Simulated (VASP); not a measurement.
Input of a VASP 6.6.1 run:

The input INCAR:

```
PREC = Accurate ; ENCUT = 520
EDIFF = 1E-6 ; ISMEAR = -1
SIGMA = 0.1 ; LREAL = F
LASPH = T ; NELM = 60
ALGO = Normal ; ISIF = 2
LWAVE = F ; LCHARG = F
GGA = PS ; NBANDS = 14
```

KPOINTS

```
Automatic mesh
0
Gamma
  9 9 14
```

POSCAR

```
P
1.0
    4.2036140780      0.0000000000      0.0000000000
   -2.1018070390      3.6404365792      0.0000000000
    0.0000000000      0.0000000000      2.3823063317
P
3
Direct
    0.0000000000      0.0000000000      0.0000000000
    0.3333333333      0.6666666667      0.5000000000
    0.6666666667      0.3333333333      0.5000000000
```

Potentials or basis: VASP PAW PBE potentials, release 64 (P).

Run with:

```console
$ cat potpaw_PBE.64/P/POTCAR > POTCAR
$ mpirun -np 1 vasp_std > vasp.out
```

Task: Predict the pressure.

Result: 17.6 GPa.

Task: What does it give for the band gap on the k mesh?

Result: Zero (an odd number of electrons rules out a gap without spin polarisation).

Stress tensor (GPa, compression positive):
```
15.85  0.00  0.00
 0.00 15.85  0.00
 0.00  0.00 21.11
```

Caveat: the stress differs along the axes, from 16 to 21 GPa; the PAW data sets were made with another functional, which shifts forces and pressure a little; an odd number of electrons without spin polarisation forces a metal; a magnetic or distorted state may lie lower.

The PBEsol single point behind this (3 atoms in its input) took 19 s on one MPI rank of Intel Xeon 8481C. The host was shared with other jobs.
